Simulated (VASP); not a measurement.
**TaIn4: single point with PBE**

TaIn4:

```
Ta In
1.0
     5.47571    0.00000    0.00000
     0.00000    5.47571    0.00000
     0.00000    0.00000    5.47571
Ta In
1 4
Direct
  0.50000 0.50000 0.50000
  0.00000 0.50000 0.50000
  0.50000 0.00000 0.50000
  0.50000 0.50000 0.00000
  0.00000 0.00000 0.00000
```

The cell was generated, and may not be a known phase.

```
Program                : VASP 6.6.1
Task                   : single point
Functional             : PBE
Potentials or basis    : VASP PAW PBE potentials, release 64 (Ta_pv, In_d)
Cutoff                 : 500 eV
k mesh                 : 3 × 3 × 3
Occupations            : gaussian, width 0.2 eV
Spin                   : no spin polarisation
Dipole correction      : no
Further INCAR settings : ALGO = Normal; EDIFF = 1e-06; NBANDS = 40
```

| Quantity | Value |
| --- | --- |
| Pressure | 0.3 GPa |
| Band gap on the k mesh | zero (an odd number of electrons rules out a gap without spin polarisation) |

Levels at points of the mesh, in eV from the Fermi level:
| k point | band 26 | band 27 | band 28 | band 29 | band 30 | band 31 | band 32 | band 33 | band 34 | band 35 |
| --- | --- | --- | --- | --- | --- | --- | --- | --- | --- | --- |
| (0.00, 0.00, 0.00) | -3.84 | -3.15 | -1.07 | -1.07 | -1.07 | 0.98 | 0.98 | 0.98 | 2.95 | 2.95 |

Wall time 41 s on 1 thread of Intel Xeon 8481C, with other jobs on the host, peak memory 0.24 GiB.

Caveat: the k points lie up to 0.38 Å⁻¹ apart, too coarse for converged energies and pressures of a metal; spin-orbit coupling is left out, which moves the levels of the heavy elements.
